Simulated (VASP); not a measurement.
# TiO2 (P4_2/mnm) in VASP: single point with PBE

Aim: the single point of TiO2 with PBE.

Everything below comes from runs of VASP 6.6.1. Logs are shortened: lines on timing, memory, paths and dates and some standing lists are left out, and cuts for length are marked.

### 1 The cell of the first run

It takes space group P4_2/mnm (No. 136, tetragonal). The conventional cell has a = 4.592 Å, b = 4.592 Å, c = 2.957 Å, α = 90.00°, β = 90.00°, γ = 90.00°. Ti (site symmetry mmm) has 6 O at 1.95 to 1.98 Å within 2.6 Å. Within 2.6 Å of O (site symmetry m2m) lie 3 Ti at 1.95 to 1.98 Å and 1 O at 2.53 Å.

### 2 Single point, PBE

Contents of INCAR:

```
PREC = Accurate
ENCUT = 600
EDIFF = 1E-6
ISMEAR = 0
SIGMA = 0.01
LREAL = F
LASPH = T
NELM = 120
ALGO = Normal
ISIF = 2
LWAVE = F
LCHARG = F
GGA = PE
NBANDS = 33
GGA_COMPAT = F
```

Contents of KPOINTS:

```
Automatic mesh
0
Gamma
  3 3 4
  0 0 0.5
```

Contents of POSCAR:

```
TiO2
1.0
    4.5922000000      0.0000000000      0.0000000000
    0.0000000000      4.5922000000      0.0000000000
    0.0000000000      0.0000000000      2.9574000000
Ti O
2 4
Direct
    0.0000000000      0.0000000000      0.0000000000
    0.5000000000      0.5000000000      0.5000000000
    0.3049600000      0.3049600000      0.0000000000
    0.1950400000      0.8049600000      0.5000000000
    0.6950400000      0.6950400000      0.0000000000
    0.8049600000      0.1950400000      0.5000000000
```

Potentials or basis: VASP PAW PBE potentials, release 64 (Ti_sv, O).

Started as:

```sh
$ cat potpaw_PBE.64/Ti_sv/POTCAR potpaw_PBE.64/O/POTCAR > POTCAR
$ mpirun -np 1 vasp_std > vasp.out
```

OUTCAR:

```text
PREC = Accurate
   ENCUT = 600
   EDIFF = 1E-6
   ISMEAR = 0
   LREAL = F
   LASPH = T
   NELM = 120
   ISIF = 2
   GGA = PE

 ion  position               nearest neighbor table
   1  0.000  0.000  0.000-   4 1.95   6 1.95   4 1.95   6 1.95   5 1.98   3 1.98
   2  0.500  0.500  0.500-   3 1.95   5 1.95   3 1.95   5 1.95   4 1.98   6 1.98
   3  0.305  0.305  0.000-   2 1.95   2 1.95   1 1.98
   4  0.195  0.805  0.500-   1 1.95   1 1.95   2 1.98
   5  0.695  0.695  0.000-   2 1.95   2 1.95   1 1.98
   6  0.805  0.195  0.500-   1 1.95   1 1.95   2 1.98

  LATTYP: Found a simple tetragonal cell.
 ALAT       =     4.5922000000
 C/A-ratio  =     0.6440050520

  Lattice vectors:

 A1 = (   4.5922000000,   0.0000000000,   0.0000000000)
 A2 = (   0.0000000000,   4.5922000000,   0.0000000000)
 A3 = (   0.0000000000,   0.0000000000,   2.9574000000)

Analysis of symmetry for initial positions (statically):
=====================================================================
 Subroutine PRICEL returns:
 Original cell was already a primitive cell.

 Routine SETGRP: Setting up the symmetry group for a
 simple tetragonal supercell.

 Subroutine GETGRP returns: Found 16 space group operations
 (whereof  8 operations were pure point group operations)
 out of a pool of 16 trial point group operations.

The static configuration has the point symmetry D_2h.
 The point group associated with its full space group is D_4h.

Analysis of symmetry for dynamics (positions and initial velocities):
=====================================================================
 Subroutine PRICEL returns:
 Original cell was already a primitive cell.

 Routine SETGRP: Setting up the symmetry group for a
 simple tetragonal supercell.

 Subroutine GETGRP returns: Found 16 space group operations
 (whereof  8 operations were pure point group operations)
 out of a pool of 16 trial point group operations.

The dynamic configuration has the point symmetry D_2h.
 The point group associated with its full space group is D_4h.

 Subroutine INISYM returns: Found 16 space group operations
 (whereof  8 operations are pure point group operations),
 and found     1 'primitive' translations

----------------------------------------------------------------------------------------

                                     Primitive cell

  volume of cell :      62.3665

  direct lattice vectors                    reciprocal lattice vectors
     4.592200000  0.000000000  0.000000000     0.217760550  0.000000000  0.000000000
     0.000000000  4.592200000  0.000000000     0.000000000  0.217760550  0.000000000
     0.000000000  0.000000000  2.957400000     0.000000000  0.000000000  0.338134848

  length of vectors
     4.592200000  4.592200000  2.957400000     0.217760550  0.217760550  0.338134848

  position of ions in fractional coordinates (direct lattice)
     0.000000000  0.000000000  0.000000000
     0.500000000  0.500000000  0.500000000
     0.304960000  0.304960000  0.000000000
     0.195040000  0.804960000  0.500000000
     0.695040000  0.695040000  0.000000000
     0.804960000  0.195040000  0.500000000

  ion indices of the primitive-cell ions
   primitive index   ion index
                 1           1
                 2           2
                 3           3
                 4           4
                 5           5
                 6           6

----------------------------------------------------------------------------------------

 KPOINTS: Automatic mesh

Automatic generation of k-mesh.
 Grid dimensions read from file:
 generate k-points for:    3    3    4

 Generating k-lattice:

  Cartesian coordinates                     Fractional coordinates (reciprocal lattice)
     0.072586850  0.000000000  0.000000000     0.333333333  0.000000000  0.000000000
     0.000000000  0.072586850  0.000000000     0.000000000  0.333333333  0.000000000
     0.000000000  0.000000000  0.084533712     0.000000000  0.000000000  0.250000000

  Length of vectors
     0.072586850  0.072586850  0.084533712

  Shift w.r.t. Gamma in fractional coordinates (k-lattice)
     0.000000000  0.000000000  0.500000000

 Subroutine IBZKPT returns following result:
 ===========================================

 Found      6 irreducible k-points:

 Following reciprocal coordinates:
            Coordinates               Weight
  0.000000  0.000000  0.125000      2.000000
  0.333333  0.000000  0.125000      8.000000
  0.333333  0.333333  0.125000      8.000000
  0.000000  0.000000  0.375000      2.000000
  0.333333  0.000000  0.375000      8.000000
  0.333333  0.333333  0.375000      8.000000
   k-points           NKPTS =      6   k-points in BZ     NKDIM =      6   number of bands    NBANDS=     33
   number of dos      NEDOS =    301   number of ions     NIONS =      6
   total plane-waves  NPLWV =  38400
   dimension x,y,z NGX =    40 NGY =   40 NGZ =   24
   dimension x,y,z NGXF=    80 NGYF=   80 NGZF=   48
   ions per type =               2   4
   NGX,Y,Z   is equivalent  to a cutoff of  14.48, 14.48, 13.49 a.u.
   NGXF,Y,Z  is equivalent  to a cutoff of  28.96, 28.96, 26.98 a.u.
 SYSTEM =  unknown system
   PREC   = accura    normal or accurate (medium, high low for compatibility)
   ISTART =      0    job   : 0-new  1-cont  2-samecut
   ICHARG =      2    charge: 1-file 2-atom 10-const
   ISPIN  =      1    spin polarized calculation?
   LNONCOLLINEAR =      F non collinear calculations
   LSORBIT =      F    spin-orbit coupling
   LASPH  =      T    aspherical Exc in radial PAW
   ENCUT  =  600.0 eV  44.10 Ry    6.64 a.u.   9.17  9.17  5.91*2*pi/ulx,y,z
   NELM   =    120;   NELMIN=  2; NELMDL= -5     # of ELM steps
   EDIFF  = 0.1E-05   stopping-criterion for ELM
   LREAL  =      F    real-space projection
   EDIFFG = 0.1E-04   stopping-criterion for IOM
   NSW    =      0    number of steps for IOM
   IBRION =     -1    ionic relax: 0-MD 1-quasi-New 2-CG
   NFREE  =      0    steps in history (QN), initial steepest desc. (CG)
   ISIF   =      2    stress and relaxation
   ISYM   =      2    0-nonsym 1-usesym 2-fastsym
   POTIM  = 0.5000    time-step for ionic-motion
   TEBEG  =    0.0;   TEEND  =   0.0 temperature during run
   PSTRESS=    0.0 pullay stress
   NELECT =      48.0000    total number of electrons
   NUPDOWN=      -1.0000    fix difference up-down
   EMIN   =  10.00;   EMAX   =-10.00  energy-range for DOS
   EFERMI =   0.00;   METHOD = LEGACY
   ISMEAR =     0;   SIGMA  =   0.01  broadening in eV -4-tet -1-fermi 0-gaus
   EFERMI_NEDOS =   21; number of points for ismear=-14 and -15
   IALGO  =     38    algorithm
   IMIX   =      4    mixing-type and parameters
     AMIX     =   0.40;   BMIX     =  1.00
     AMIX_MAG =   1.60;   BMIX_MAG =  1.00
  volume/ion in A,a.u.               =      10.39        70.15
  Fermi-wavevector in a.u.,A,eV,Ry     =   1.500277  2.835112 30.624403  2.250830
  Thomas-Fermi vector in A             =   2.611798
   LORBIT       =      0    0 simple, 1 ext, 2 COOP (PROOUT), +10 PAW based schemes
   GGA     = PE    functional components
   LHFCALC =     F    Hartree Fock is set to
   AEXX    =    0.0000 exact exchange contribution
   IVDW    =     0    specifies the selected vdW correction
   LEPSILON=     F    determine dielectric tensor
   LRPA    =     F    only Hartree local field effects (RPA)
 non-spin polarized calculation
 Gauss-broadening in eV      SIGMA  =   0.01
  energy-cutoff  :      600.00
  volume of cell :       62.37
 maximum number of plane-waves:      2096
 NGX is ok and might be reduce to    40

 number of electron      47.9999989 magnetization

 Free energy of the ion-electron system (eV)
  ---------------------------------------------------
  ext. energy  EPLUGINS =         0.00000000
  ---------------------------------------------------
  free energy    TOTEN  =       -53.66056357 eV

  energy without entropy =      -53.66056357  energy(sigma->0) =      -53.66056357

 E-fermi :   4.9086     XC(G=0): -11.4180

 val. band max:        4.7776846744   @ k =   0.0000   0.0000   0.1250
 cond. band min:       6.8914760897   @ k =   0.3333   0.0000   0.3750
 fundamental gap:      2.1137914153
 Fermi energy:         4.9085591402

 k-point     1 :       0.0000    0.0000    0.1250
  band No.  band energies     occupation
      1     -52.0486      2.00000
      2     -52.0327      2.00000
      3     -28.3469      2.00000
      4     -28.3469      2.00000
      5     -28.2237      2.00000
      6     -28.1954      2.00000
[... 25 lines left out ...]
     32      11.2538      0.00000
     33      11.2538      0.00000

 k-point     2 :       0.3333    0.0000    0.1250
  band No.  band energies     occupation
      1     -52.0446      2.00000
      2     -52.0367      2.00000
      3     -28.3193      2.00000
      4     -28.3141      2.00000
      5     -28.2440      2.00000
      6     -28.2381      2.00000
[... 25 lines left out ...]
     32      10.7786      0.00000
     33      11.0411      0.00000

 k-point     3 :       0.3333    0.3333    0.1250
  band No.  band energies     occupation
      1     -52.0426      2.00000
      2     -52.0386      2.00000
      3     -28.3557      2.00000
      4     -28.3240      2.00000
      5     -28.2378      2.00000
      6     -28.2070      2.00000
[... 25 lines left out ...]
     32      10.8154      0.00000
     33      11.2569      0.00000

 k-point     4 :       0.0000    0.0000    0.3750
  band No.  band energies     occupation
      1     -52.0154      2.00000
      2     -52.0087      2.00000
      3     -28.5330      2.00000
      4     -28.5221      2.00000
      5     -28.2520      2.00000
      6     -28.2520      2.00000
[... 25 lines left out ...]
     32      10.7716      0.00000
     33      10.8548      0.00000

 k-point     5 :       0.3333    0.0000    0.3750
  band No.  band energies     occupation
      1     -52.0137      2.00000
      2     -52.0104      2.00000
      3     -28.5395      2.00000
      4     -28.5338      2.00000
      5     -28.2345      2.00000
      6     -28.2302      2.00000
[... 25 lines left out ...]
     32       9.9741      0.00000
     33      11.4547      0.00000

 k-point     6 :       0.3333    0.3333    0.3750
  band No.  band energies     occupation
      1     -52.0128      2.00000
      2     -52.0112      2.00000
      3     -28.5355      2.00000
      4     -28.5279      2.00000
      5     -28.2566      2.00000
      6     -28.2360      2.00000
[... 25 lines left out ...]
     32      10.8113      0.00000
     33      10.8394      0.00000

------------------------ aborting loop because EDIFF is reached ----------------------------------------

  FORCE on cell =-STRESS in cart. coord.  units (eV):
  Direction    XX          YY          ZZ          XY          YZ          ZX
  --------------------------------------------------------------------------------------
  -------------------------------------------------------------------------------------
  Total        2.3707864      2.3707864      2.0150023      0.0000000      0.0000000      0.0000000
  in kB       60.9047754     60.9047754     51.7647912      0.0000000      0.0000000      0.0000000
  external PRESSURE =      57.8581140 kB  Pullay stress =       0.0000000 kB

 VOLUME and BASIS-vectors are now :
 -----------------------------------------------------------------------------
  energy-cutoff  :      600.00
  volume of cell :       62.37
      direct lattice vectors                 reciprocal lattice vectors
     4.592200000  0.000000000  0.000000000     0.217760550  0.000000000  0.000000000
     0.000000000  4.592200000  0.000000000     0.000000000  0.217760550  0.000000000
     0.000000000  0.000000000  2.957400000     0.000000000  0.000000000  0.338134848

 POSITION                                       TOTAL-FORCE (eV/Angst)
 -----------------------------------------------------------------------------------
      0.00000      0.00000      0.00000         0.000000     -0.000000     -0.000000
      2.29610      2.29610      1.47870         0.000000     -0.000000     -0.000000
      1.40044      1.40044      0.00000        -0.088028     -0.088028     -0.000000
      0.89566      3.69654      1.47870         0.088028     -0.088028     -0.000000
      3.19176      3.19176      0.00000         0.088028      0.088028      0.000000
      3.69654      0.89566      1.47870        -0.088028      0.088028      0.000000
 -----------------------------------------------------------------------------------
    total drift:                               -0.000000     -0.000000     -0.000000

  FREE ENERGIE OF THE ION-ELECTRON SYSTEM (eV)
  ---------------------------------------------------
  free  energy   TOTEN  =       -53.6605635723 eV

  energy  without entropy=      -53.6605635723  energy(sigma->0) =      -53.66056357
```

Run time: 22 s. Hardware: 1 thread of Intel Xeon 8481C, shared host; peak memory 0.19 GiB.

What came out:

| Item | Value |
| --- | --- |
| Free energy | -53.6606 eV |
| Pressure | 5.8 GPa |
| Largest force | 0.124 eV/Å |
| Band gap on the k mesh | 2.11 eV (least direct gap 2.32 eV) |

Forces on the atoms (eV/Å):
```
Ti   0.000  0.000  0.000
Ti   0.000  0.000  0.000
O   -0.088 -0.088  0.000
O    0.088 -0.088  0.000
O    0.088  0.088  0.000
O   -0.088  0.088  0.000
```

Levels at points of the mesh, in eV from the valence-band top:
| k point | band 21 | band 22 | band 23 | band 24 | band 25 | band 26 | band 27 | band 28 |
| --- | --- | --- | --- | --- | --- | --- | --- | --- |
| (0.00, 0.00, 0.12) | -1.25 | -0.67 | -0.67 | 0.00 | 2.32 | 2.39 | 2.40 | 2.78 |

Caveat: the k points lie up to 0.53 Å⁻¹ apart; a shifted mesh leaves out Γ, where band edges can lie.
